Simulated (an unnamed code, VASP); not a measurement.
# Two plane-wave programs on NaH

The input INCAR:

```
SYSTEM = NaH
PREC = Accurate ; ENCUT = 520
EDIFF = 1E-7 ; ISMEAR = 0
SIGMA = 0.01 ; LREAL = .False.
LASPH = .True. ; NELM = 100
ALGO = Normal ; ISIF = 2
LWAVE = .False. ; LCHARG = .False.
GGA = PE ; NBANDS = 11
```

Contents of KPOINTS:

```
Automatic mesh
0
Gamma
  6 6 6
  0 0 0
```

Contents of POSCAR:

```
NaH
1.0
    0.0000000000      2.3975122917      2.3975122917
    2.3975122917      0.0000000000      2.3975122917
    2.3975122917      2.3975122917      0.0000000000
Na H
1 1
Direct
    0.0000000000      0.0000000000      0.0000000000
    0.5000000000      0.5000000000      0.5000000000
```

Input for the unnamed code:

```yaml
crystal:
  lattice:
    - [0.0, 2.3975122917, 2.3975122917]
    - [2.3975122917, 0.0, 2.3975122917]
    - [2.3975122917, 2.3975122917, 0.0]
  atoms:
    - { symbol: Na, position: [0.0, 0.0, 0.0] }
    - { symbol: H, position: [0.5, 0.5, 0.5] }
kpoints:
  mp_grid: { grid: [6, 6, 6] }
hamiltonian:
  xc: pbe
scf:
  occupations: { method: fixed }
  n_extra_bands: 4
output:
  forces: true
  stress: true
  eigenvalues: true
```

Alike in both runs: task single point; functional PBE; k mesh 6 × 6 × 6; no spin polarisation.

|  | VASP | unnamed code |
| --- | --- | --- |
| version | VASP 6.6.1 | unnamed code |
| potentials or method | VASP PAW PBE potentials, release 64 (Na_pv, H) | plane waves |
| plane-wave cutoff (eV) | 520 | 420 |
| occupations | gaussian, width 0.01 eV | fixed |
| valence electrons in the cell | 8 | 10 |

VASP gave:

- gap on the k mesh at the Fermi level (eV): 3.85
- pressure (GPa): 0.5

Problem. Estimate the unnamed code's values.

Solution. gap on the k mesh at the Fermi level (eV): 3.85; pressure (GPa): 0.6.

VASP's potentials hold 8 valence electrons a cell and the unnamed code's 10, so a difference there can come from the potentials and not from the codes.

Time and hardware:

- unnamed code: 0.17 s of wall time on 4 threads of an Intel Xeon 6975P-C (Granite Rapids), started by `dft run input.yaml --threads 4 --pin off --max-ram 3686MiB --backend cpu --events-out ev --progress --plain --runs-dir out`.

Each run was timed once on a shared host, so it is rough. A time includes anything else that the run computed. The unnamed code was a development build. These times show the scale of the cost.
